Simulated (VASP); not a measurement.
Set up this calculation in VASP 6.6.1, as the native input.

```yaml
Task: single point
Functional: HSE06
Potentials_or_basis: VASP PAW PBE potentials, release 64 (N, As, In_d)
Cutoff: 520 eV
k_mesh: 6 × 6 × 2
Occupations: fermi-dirac, width 0.02 eV
Spin: no spin polarisation
Dipole_correction: no
Grid_for_exact_exchange_PRECFOCK: Normal
Further_INCAR_settings: ALGO = Normal; EDIFF = 1e-06; NBANDS = 26
Screening_parameter: 0.2079 1/Å
```

In2AsN:

```xyz
4
Lattice="3.8857 0.0000 0.0000 -1.9429 3.3651 0.0000 0.0000 0.0000 6.5723" Properties=species:S:1:pos:R:3 pbc="T T T"
N     1.9429    1.1217    0.0126
As    0.0000    2.2434    3.2196
In    1.9429    1.1217    4.4186
In    0.0000    2.2434    0.5646
```

The input as run:

POSCAR

```
In2AsN
1.0
    3.8857293516      0.0000000000      0.0000000000
   -1.9428646758      3.3651403307      0.0000000000
    0.0000000000      0.0000000000      6.5723245600
N As In
1 1 2
Direct
    0.6666666667      0.3333333333      0.0019160996
    0.3333333333      0.6666666667      0.4898705545
    0.6666666667      0.3333333333      0.6723088923
    0.3333333333      0.6666666667      0.0859044537
```

INCAR.step1

```
SYSTEM = In2AsN
  ALGO = Normal
  EDIFF = 1E-5
  ENCUT = 520
  GGA = PE
  ISIF = 2
  ISMEAR = -1
  LASPH = .True.
  LCHARG = .False.
  LREAL = .False.
  LWAVE = .True.
  NBANDS = 26
  NELM = 100
  PREC = Accurate
  SIGMA = 0.02
```

INCAR.step2

```
SYSTEM = In2AsN
  ALGO = Normal
  EDIFF = 1E-6
  ENCUT = 520
  GGA = PE
  HFSCREEN = 0.2079
  ISIF = 2
  ISMEAR = -1
  ISTART = 1
  LASPH = .True.
  LCHARG = .False.
  LHFCALC = .True.
  LREAL = .False.
  LWAVE = .False.
  NBANDS = 26
  NELM = 100
  PREC = Accurate
  PRECFOCK = Normal
  SIGMA = 0.02
```

KPOINTS

```
k-points
0
Gamma
  6 6 2
  0 0 0
```

Potentials or basis: VASP PAW PBE potentials, release 64 (N, As, In_d).

Launch:

```sh
$ cat potpaw_PBE.64/N/POTCAR potpaw_PBE.64/As/POTCAR potpaw_PBE.64/In_d/POTCAR > POTCAR
$ cp INCAR.step1 INCAR
$ mpirun -np 1 vasp_std > vasp.out
$ cp INCAR.step2 INCAR
$ mpirun -np 1 vasp_std > vasp.out
```

Results of the run:

```json
{
 "Pressure": "-0.5 GPa",
 "Largest force": "0.059 eV/Å",
 "Band gap on the k mesh": "zero (band 18 reaches 5.90 eV, above the bottom of band 19 at 5.67 eV)"
}
```

Caveat: the k points lie up to 0.48 Å⁻¹ apart; the PAW data sets were made with another functional, which shifts forces and pressure a little; spin-orbit coupling is left out, which moves the levels of the heavy elements.

Run time: 40 min on 1 thread of Intel(R) Xeon(R) 6975P-C (Granite Rapids), on a shared host, peak memory 0.35 GiB.
